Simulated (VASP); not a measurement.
# Sb (Fm-3m) in VASP: settings compared, part 2 of 2

VASP 6.6.1.

## 4. Vibrations by perturbation theory, LDA

Input file INCAR:

```
ALGO     = Normal         # electronic algorithm
EDIFF    = 1E-8           # SCF threshold, eV
ENCUT    = 520            # plane-wave cutoff, eV
IBRION   = 8              # ionic algorithm
ISIF     = 2              # what is computed and relaxed
ISMEAR   = -1             # smearing method
LASPH    = T              # aspherical terms in the spheres
LCHARG   = F              # write CHGCAR
LREAL    = F              # projectors in reciprocal space
LWAVE    = F              # write WAVECAR
NELM     = 100            # most SCF steps
NSW      = 1              # ionic steps
PREC     = Accurate       # precision mode
SIGMA    = 0.05           # smearing width, eV
```

Input file KPOINTS:

```
k-points
0
Gamma
  7 7 7
```

Input file POSCAR:

```
Sb
1.0
    0.0000000000      2.3712425216      2.3712425216
    2.3712425216      0.0000000000      2.3712425216
    2.3712425216      2.3712425216      0.0000000000
Sb
1
Direct
    0.0000000000      0.0000000000      0.0000000000
```

Potentials or basis: VASP PAW LDA potentials, release 64 (Sb).

On the command line:

```console
$ cat potpaw_LDA.64/Sb/POTCAR > POTCAR
$ mpirun -np 1 vasp_std > vasp.out
```

OUTCAR:

```text
EDIFF = 1E-8
   ENCUT = 520
   IBRION = 8
   ISIF = 2
   ISMEAR = -1
   LASPH = T
   LREAL = F
   NELM = 100
   NSW = 1
   PREC = Accurate

 ion  position               nearest neighbor table
   1  0.000  0.000  0.000-

  LATTYP: Found a face centered cubic cell.
 ALAT       =     4.7424850432

  Lattice vectors:

 A1 = (   0.0000000000,   2.3712425216,   2.3712425216)
 A2 = (   2.3712425216,   0.0000000000,   2.3712425216)
 A3 = (   2.3712425216,   2.3712425216,   0.0000000000)

[... 410 lines left out ...]
  y     0.00000     0.00000     0.00000     0.00000     0.00000     0.00000
  z     0.00000     0.00000     0.00000     0.00000     0.00000     0.00000

 SECOND DERIVATIVES (NOT SYMMETRIZED)
 ------------------------------------
               1X          1Y          1Z
  1X    -0.000062    0.000000    0.000000
  1Y     0.000000   -0.000062    0.000000
  1Z     0.000000    0.000000   -0.000062

 Eigenvectors and eigenvalues of the dynamical matrix
 ----------------------------------------------------

   1 f  =    0.011148 THz     0.070043 2PiTHz    0.371848 cm-1     0.046103 meV
             X         Y         Z           dx          dy          dz
      0.000000  0.000000  0.000000     1.000000    0.000000    0.000000

   2 f  =    0.011148 THz     0.070043 2PiTHz    0.371848 cm-1     0.046103 meV
             X         Y         Z           dx          dy          dz
      0.000000  0.000000  0.000000     0.000000    1.000000    0.000000

   3 f  =    0.011148 THz     0.070043 2PiTHz    0.371848 cm-1     0.046103 meV
             X         Y         Z           dx          dy          dz
      0.000000  0.000000  0.000000     0.000000    0.000000    1.000000

--------------------------------------------------------------------------------------------------------

 ELASTIC MODULI CONTR FROM IONIC RELAXATION (kBar)
 Direction    XX          YY          ZZ          XY          YZ          ZX
 --------------------------------------------------------------------------------
 XX           0.0000      0.0000      0.0000      0.0000      0.0000      0.0000
 YY           0.0000      0.0000      0.0000      0.0000      0.0000      0.0000
 ZZ           0.0000      0.0000      0.0000      0.0000      0.0000      0.0000
 XY           0.0000      0.0000      0.0000      0.0000      0.0000      0.0000
 YZ           0.0000      0.0000      0.0000      0.0000      0.0000      0.0000
 ZX           0.0000      0.0000      0.0000      0.0000      0.0000      0.0000
 --------------------------------------------------------------------------------
```

Run time: 11 s. Hardware: 1 thread of Intel Xeon Platinum 8488C (Sapphire Rapids), shared host; peak memory 0.16 GiB.

Caveat: the cell stands under pressure or tension, which shifts response properties; spin-orbit coupling is left out, which moves the levels of the heavy elements.

## 5. Vibrations by perturbation theory, PBE

Input file INCAR:

```
PREC = Accurate ; ENCUT = 520
EDIFF = 1E-8 ; ISMEAR = -1
SIGMA = 0.05 ; LREAL = False
LASPH = True ; NELM = 80
ALGO = Normal ; ISIF = 2
LWAVE = False ; LCHARG = True
GGA = PE ; IBRION = 8
NSW = 1
```

Input file KPOINTS:

```
Automatic mesh
0
Gamma
  7 7 7
```

POSCAR is that of step 4.

Potentials or basis: VASP PAW PBE potentials, release 64 (Sb).

On the command line:

```console
$ cat potpaw_PBE.64/Sb/POTCAR > POTCAR
$ mpirun -np 1 vasp_std > vasp.out
```

OUTCAR:

```text
PREC = Accurate
   ENCUT = 520
   EDIFF = 1E-8
   ISMEAR = -1
   LREAL = False
   LASPH = True
   NELM = 80
   ISIF = 2
   GGA = PE
   IBRION = 8
   NSW = 1

 ion  position               nearest neighbor table
   1  0.000  0.000  0.000-

  LATTYP: Found a face centered cubic cell.
 ALAT       =     4.7424850432

  Lattice vectors:

 A1 = (   0.0000000000,   2.3712425216,   2.3712425216)
 A2 = (   2.3712425216,   0.0000000000,   2.3712425216)
 A3 = (   2.3712425216,   2.3712425216,   0.0000000000)

[... 410 lines left out ...]
  y     0.00000     0.00000     0.00000     0.00000     0.00000     0.00000
  z     0.00000     0.00000     0.00000     0.00000     0.00000     0.00000

 SECOND DERIVATIVES (NOT SYMMETRIZED)
 ------------------------------------
               1X          1Y          1Z
  1X    -0.000628    0.000000    0.000000
  1Y     0.000000   -0.000628    0.000000
  1Z     0.000000    0.000000   -0.000628

 Eigenvectors and eigenvalues of the dynamical matrix
 ----------------------------------------------------

   1 f  =    0.035501 THz     0.223062 2PiTHz    1.184200 cm-1     0.146822 meV
             X         Y         Z           dx          dy          dz
      0.000000  0.000000  0.000000     1.000000    0.000000    0.000000

   2 f  =    0.035501 THz     0.223062 2PiTHz    1.184200 cm-1     0.146822 meV
             X         Y         Z           dx          dy          dz
      0.000000  0.000000  0.000000     0.000000    1.000000    0.000000

   3 f  =    0.035501 THz     0.223062 2PiTHz    1.184200 cm-1     0.146822 meV
             X         Y         Z           dx          dy          dz
      0.000000  0.000000  0.000000     0.000000    0.000000    1.000000

--------------------------------------------------------------------------------------------------------

 ELASTIC MODULI CONTR FROM IONIC RELAXATION (kBar)
 Direction    XX          YY          ZZ          XY          YZ          ZX
 --------------------------------------------------------------------------------
 XX           0.0000      0.0000      0.0000      0.0000      0.0000      0.0000
 YY           0.0000      0.0000      0.0000      0.0000      0.0000      0.0000
 ZZ           0.0000      0.0000      0.0000      0.0000      0.0000      0.0000
 XY           0.0000      0.0000      0.0000      0.0000      0.0000      0.0000
 YZ           0.0000      0.0000      0.0000      0.0000      0.0000      0.0000
 ZX           0.0000      0.0000      0.0000      0.0000      0.0000      0.0000
 --------------------------------------------------------------------------------
```

OSZICAR:

```text
N       E                     dE             d eps       ncg     rms          rms(c)
DAV:   1     0.942631719296E+01    0.94263E+01   -0.15245E+03   240   0.530E+02
DAV:   2    -0.334373192687E+01   -0.12770E+02   -0.12254E+02   360   0.763E+01
DAV:   3    -0.381373471752E+01   -0.47000E+00   -0.29057E+00   288   0.117E+01
[... 21 lines left out ...]
RMM:   4    -0.151739572163E-01    0.18420E-03   -0.29145E-06   748   0.157E-02    0.119E-03
RMM:   5    -0.151630267707E-01    0.10930E-04   -0.40728E-08   790   0.203E-03    0.297E-04
RMM:   6    -0.151616049238E-01    0.14218E-05   -0.53705E-09   780   0.586E-04    0.561E-05
RMM:   7    -0.151614423610E-01    0.16256E-06   -0.75133E-10   812   0.122E-04    0.979E-06
RMM:   8    -0.151615341513E-01   -0.91790E-07   -0.60896E-10   794   0.251E-05    0.224E-06
RMM:   9    -0.151615349376E-01   -0.78631E-09   -0.66293E-10   695   0.129E-05    0.262E-07
 Linear response finished
```

It took 15 s on 1 thread of Intel Xeon Platinum 8488C (Sapphire Rapids), shared host; peak memory 0.17 GiB.

Caveat: the cell stands under pressure or tension, which shifts response properties; spin-orbit coupling is left out, which moves the levels of the heavy elements.

## 6. Elastic constants, LDA

Input file INCAR:

```
SYSTEM = Sb
ALGO = Normal ; EDIFF = 1E-8
ENCUT = 600 ; GGA = CA
IBRION = 6 ; ISIF = 3
ISMEAR = -1 ; LASPH = .True.
LCHARG = .False. ; LREAL = .False.
LWAVE = .False. ; NBANDS = 8
NELM = 100 ; NFREE = 2
NSW = 1 ; POTIM = 0.015
PREC = Accurate ; SIGMA = 0.05
```

Input file KPOINTS:

```
k-points
0
Gamma
  7 7 7
  0 0 0
```

POSCAR is that of step 5.

Potentials or basis: VASP PAW LDA potentials, release 64 (Sb).

On the command line:

```console
$ cat potpaw_LDA.64/Sb/POTCAR > POTCAR
$ mpirun -np 1 vasp_std > vasp.out
```

OUTCAR:

```text
SYSTEM = Sb
   EDIFF = 1E-8
   ENCUT = 600
   GGA = CA
   IBRION = 6
   ISIF = 3
   ISMEAR = -1
   LASPH = .True.
   LREAL = .False.
   NELM = 100
   NFREE = 2
   NSW = 1
   POTIM = 0.015
   PREC = Accurate

 ion  position               nearest neighbor table
   1  0.000  0.000  0.000-

  LATTYP: Found a face centered cubic cell.
 ALAT       =     4.7424850432

  Lattice vectors:

 A1 = (   0.0000000000,   2.3712425216,   2.3712425216)
 A2 = (   2.3712425216,   0.0000000000,   2.3712425216)
 A3 = (   2.3712425216,   2.3712425216,   0.0000000000)

Analysis of symmetry for initial positions (statically):
=====================================================================
 Subroutine PRICEL returns:
 Original cell was already a primitive cell.

 Routine SETGRP: Setting up the symmetry group for a
 face centered cubic supercell.

 Subroutine GETGRP returns: Found 48 space group operations
 (whereof 48 operations were pure point group operations)
 out of a pool of 48 trial point group operations.

The static configuration has the point symmetry O_h .

Analysis of symmetry for dynamics (positions and initial velocities):
=====================================================================
 Subroutine PRICEL returns:
 Original cell was already a primitive cell.

 Routine SETGRP: Setting up the symmetry group for a
 face centered cubic supercell.

 Subroutine GETGRP returns: Found 48 space group operations
 (whereof 48 operations were pure point group operations)
 out of a pool of 48 trial point group operations.

The dynamic configuration has the point symmetry O_h .

 Subroutine INISYM returns: Found 48 space group operations
 (whereof 48 operations are pure point group operations),
 and found     1 'primitive' translations

----------------------------------------------------------------------------------------

                                     Primitive cell

  volume of cell :      26.6660

  direct lattice vectors                    reciprocal lattice vectors
     0.000000000  2.371242522  2.371242522    -0.210859916  0.210859916  0.210859916
     2.371242522  0.000000000  2.371242522     0.210859916 -0.210859916  0.210859916
     2.371242522  2.371242522  0.000000000     0.210859916  0.210859916 -0.210859916

  length of vectors
     3.353443334  3.353443334  3.353443334     0.365220089  0.365220089  0.365220089

[... 112 lines left out ...]

 number of electron       5.0000000 magnetization

 Free energy of the ion-electron system (eV)
  ---------------------------------------------------
  ext. energy  EPLUGINS =         0.00000000
  ---------------------------------------------------
  free energy    TOTEN  =        -4.51580372 eV

  energy without entropy =       -4.49960116  energy(sigma->0) =       -4.50770244

------------------------ aborting loop because EDIFF is reached ----------------------------------------

  FORCE on cell =-STRESS in cart. coord.  units (eV):
  Direction    XX          YY          ZZ          XY          YZ          ZX
  --------------------------------------------------------------------------------------
  -------------------------------------------------------------------------------------
  Total       -0.4440652     -0.4440652     -0.4440652      0.0000000      0.0000000     -0.0000000
  in kB      -26.6808368    -26.6808368    -26.6808368      0.0000000      0.0000000     -0.0000000
  external PRESSURE =     -26.6808368 kB  Pullay stress =       0.0000000 kB
[... 86 lines left out ...]
  FREE ENERGIE OF THE ION-ELECTRON SYSTEM (eV)
  ---------------------------------------------------
  free  energy   TOTEN  =        -4.5224418197 eV

  energy  without entropy=       -4.5069106168  energy(sigma->0) =       -4.51467622

[... ionic steps 4 to 12 ...]

--------------------------------------- Ionic step       13  -------------------------------------------

 number of electron       5.0000000 magnetization

------------------------ aborting loop because EDIFF is reached ----------------------------------------
[... 65 lines left out ...]
--------------------------------------- Ionic step       15  -------------------------------------------

 number of electron       5.0000000 magnetization

 Free energy of the ion-electron system (eV)
  ---------------------------------------------------
  ext. energy  EPLUGINS =         0.00000000
  ---------------------------------------------------
  free energy    TOTEN  =        -4.51580364 eV

  energy without entropy =       -4.49960107  energy(sigma->0) =       -4.50770236

 E-fermi :   8.2965     XC(G=0): -10.4175

 val. band max:        8.2414698102   @ k =   0.2857   0.1429   0.0000
 cond. band min:       8.3070482831   @ k =   0.4286   0.2857   0.0000
 fundamental gap:      0.0655784729
 Fermi energy:         8.2965160366

 k-point     1 :       0.0000    0.0000    0.0000
  band No.  band energies     occupation
      1      -4.4875      2.00000
      2      13.8254      0.00000
      3      13.8254      0.00000
      4      13.8254      0.00000
      5      18.3220      0.00000
      6      18.3220      0.00000
      7      18.3220      0.00000
      8      18.8653      0.00000
[... 235 lines left out ...]
  FREE ENERGIE OF THE ION-ELECTRON SYSTEM (eV)
  ---------------------------------------------------
  free  energy   TOTEN  =        -4.5158036413 eV

  energy  without entropy=       -4.4996010719  energy(sigma->0) =       -4.50770236

 INTERNAL STRAIN TENSORS FROM STRAINED CELLS
 ============================================

 INTERNAL STRAIN TENSOR FOR ION    1 for displacements in x,y,z  (eV/Angst):
          X           Y           Z          XY          YZ          ZX
  --------------------------------------------------------------------------------
  x     0.00000     0.00000     0.00000     0.00000    -0.00000     0.00000
  y     0.00000     0.00000     0.00000     0.00000     0.00000     0.00000
  z     0.00000    -0.00000     0.00000     0.00000     0.00000     0.00000

 INTERNAL STRAIN TENSORS FROM DISPLACED ATOMS
 ============================================

 INTERNAL STRAIN TENSOR FOR ION    1 for displacements in x,y,z  (eV/Angst):
          X           Y           Z          XY          YZ          ZX
  --------------------------------------------------------------------------------
  x     0.00000     0.00000     0.00000     0.00000     0.00000     0.00000
  y     0.00000     0.00000     0.00000     0.00000     0.00000     0.00000
  z     0.00000     0.00000     0.00000     0.00000     0.00000     0.00000

 Eigenvectors and eigenvalues of the dynamical matrix
 ----------------------------------------------------

   1 f  =    0.000000 THz     0.000000 2PiTHz    0.000000 cm-1     0.000000 meV
             X         Y         Z           dx          dy          dz
      0.000000  0.000000  0.000000     0.707107   -0.707107    0.000000

   2 f  =    0.000000 THz     0.000000 2PiTHz    0.000000 cm-1     0.000000 meV
             X         Y         Z           dx          dy          dz
      0.000000  0.000000  0.000000    -0.707107   -0.707107    0.000000

   3 f  =    0.000000 THz     0.000000 2PiTHz    0.000000 cm-1     0.000000 meV
             X         Y         Z           dx          dy          dz
      0.000000  0.000000  0.000000     0.000000    0.000000    1.000000

--------------------------------------------------------------------------------------------------------

 ELASTIC MODULI CONTR FROM IONIC RELAXATION (kBar)
 Direction    XX          YY          ZZ          XY          YZ          ZX
 --------------------------------------------------------------------------------
 XX           0.0000      0.0000      0.0000      0.0000      0.0000      0.0000
 YY           0.0000      0.0000      0.0000      0.0000      0.0000      0.0000
 ZZ           0.0000      0.0000      0.0000      0.0000      0.0000      0.0000
 XY           0.0000      0.0000      0.0000      0.0000      0.0000      0.0000
 YZ           0.0000      0.0000      0.0000      0.0000      0.0000      0.0000
 ZX           0.0000      0.0000      0.0000      0.0000      0.0000      0.0000
 --------------------------------------------------------------------------------

 TOTAL ELASTIC MODULI (kBar)
 Direction    XX          YY          ZZ          XY          YZ          ZX
 --------------------------------------------------------------------------------
 XX          15.5666    764.0202    764.0202      0.0000     -0.0000     -0.0000
 YY         764.0202     15.5666    764.0202     -0.0000     -0.0000      0.0000
 ZZ         764.0202    764.0202     15.5666     -0.0000      0.0000      0.0000
 XY           0.0000     -0.0000     -0.0000   -546.3983      0.0000      0.0000
 YZ          -0.0000     -0.0000      0.0000      0.0000   -546.3983     -0.0000
 ZX          -0.0000      0.0000      0.0000      0.0000     -0.0000   -546.3983
 --------------------------------------------------------------------------------
```

stdout:

```text
POSCAR found type information on POSCAR Sb
 POSCAR found :  1 types and       1 ions
 scaLAPACK will be used
 LDA part: xc-table for (Slater(with rela. corr.)+CA(PZ))
 , standard interpolation
 POSCAR, INCAR and KPOINTS ok, starting setup
 FFT: planning ... GRIDC
 FFT: planning ... GRID_SOFT
 FFT: planning ... GRID
 WAVECAR not read
 entering main loop
 Found     1 degrees of freedom:
 Adding 6 more for cell shape distortion
 Finite differences POTIM= 0.01500 DOF=   7
 bond charge predicted
 Finite differences progress:
 bond charge predicted
 Finite differences progress:
 bond charge predicted
 Finite differences progress:
 bond charge predicted
 Finite differences progress:
 bond charge predicted
 Finite differences progress:
 bond charge predicted
 Finite differences progress:
 bond charge predicted
 Finite differences progress:
 bond charge predicted
 Finite differences progress:
 bond charge predicted
 Finite differences progress:
 bond charge predicted
 Finite differences progress:
 bond charge predicted
 Finite differences progress:
 bond charge predicted
 Finite differences progress:
 bond charge predicted
 Finite differences progress:
 bond charge predicted
 Finite differences progress:
```

Wall time 89 s (1 thread of Intel Xeon Platinum 8488C (Sapphire Rapids), shared host); peak memory 0.16 GiB.

What came out:

| Quantity | Value |
| --- | --- |
| Elastic constants C11, C12, C44 | -1, 74, -55 GPa |
| Voigt bulk modulus | 49 GPa |

Elastic tensor in Voigt notation (GPa, in the Cartesian axes of the cell as first typed):
```
 -1  74  74   0   0   0
 74  -1  74   0   0   0
 74  74  -1   0   0   0
  0   0   0 -55   0   0
  0   0   0   0 -55   0
  0   0   0   0   0 -55
```

Clamped-ion elastic tensor (GPa):
```
 -1  74  74   0   0   0
 74  -1  74   0   0   0
 74  74  -1   0   0   0
  0   0   0 -55   0   0
  0   0   0   0 -55   0
  0   0   0   0   0 -55
```

Pressure term: the cell is under a tension of 2.7 GPa (a pressure of −2.7 GPa), the mean of the first three numbers on the first "in kB" line of OUTCAR. With IBRION = 6, VASP's tables follow a convention in which the nine constants of the upper-left block (C11, C12, …, C33) lack the cell's pressure, while stability, moduli and sound speeds follow from the slopes of stress against strain, which include it. So 2.7 GPa was taken from those nine, and the others, such as C44, are unchanged. That makes C11 −1 GPa in place of 2, and the Voigt bulk modulus 49 GPa in place of 51. The table in the OUTCAR excerpt is as VASP printed it.

Caveat: the cell is under stress, which shifts elastic constants; the elastic tensor has a negative eigenvalue, so either the cell is unstable as it stands or the mesh is too thin; spin-orbit coupling is left out, which moves the levels of the heavy elements.
